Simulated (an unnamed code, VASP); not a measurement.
# Two plane-wave programs on ZrO2

```xyz
12
Lattice="5.1487 0.0000 0.0000 0.0000 5.2023 0.0000 -0.8478 0.0000 5.2552" Properties=species:S:1:pos:R:3 pbc="T T T"
Zr    1.2463    0.2192    1.1021
Zr    3.4785    2.8204    1.5255
Zr    3.0546    4.9831    4.1530
Zr    0.8225    2.3819    3.7297
O     1.9016    3.9412    2.5165
O     2.8232    1.3401    0.1111
O     2.3993    1.2611    2.7386
O     1.4777    3.8622    5.1441
O     0.0712    1.7445    1.7982
O     4.6536    4.3456    0.8294
O     4.2297    3.4578    3.4570
O    -0.3526    0.8567    4.4258
```

Alike in both runs: functional PBE; k mesh 5 × 5 × 5; occupations fermi-dirac, width 0.01 eV; no spin polarisation.

The unnamed code relaxed the structure, and its values are those at the end. VASP's run is a single point on that final structure, the one shown.

```csv
,VASP,unnamed code
version,VASP 6.6.1,unnamed code
potentials or method,"VASP PAW PBE potentials, release 64 (Zr_sv, O)","plane-wave PAW, scalar-relativistic"
plane-wave cutoff (eV),600,420
valence electrons in the cell,96,96
```

VASP gave:

```
gap on the k mesh at the Fermi level (eV) : 3.68
pressure (GPa)                            : 4.8
rms of the force components (eV/Å)        : 0.007
```

Q: Estimate the unnamed code's values.

A: gap on the k mesh at the Fermi level (eV): 3.69; pressure (GPa): 4.7; rms of the force components (eV/Å): 0.001.

With one functional, cell and mesh, what is left measures potentials, basis and numerics. The unnamed code's warnings: stress scf threshold loose.

Run times:

|  | unnamed code | VASP |
| --- | --- | --- |
| wall time | 216 s | not given |
| run on | 1 thread | 1 core |
| processor | Arm Neoverse N1 | Intel Xeon 8259CL |
| launch command | `dft run input.yaml --threads 1 --pin off --max-ram 3072MiB --backend cpu --events-out ev --progress --plain --runs-dir out` | `mpirun -np 1 vasp_std > vasp.out` |

Each run was timed once on a shared host, so it is rough. The unnamed code's time covers its whole relaxation, of 6 steps. The unnamed code was a development build.
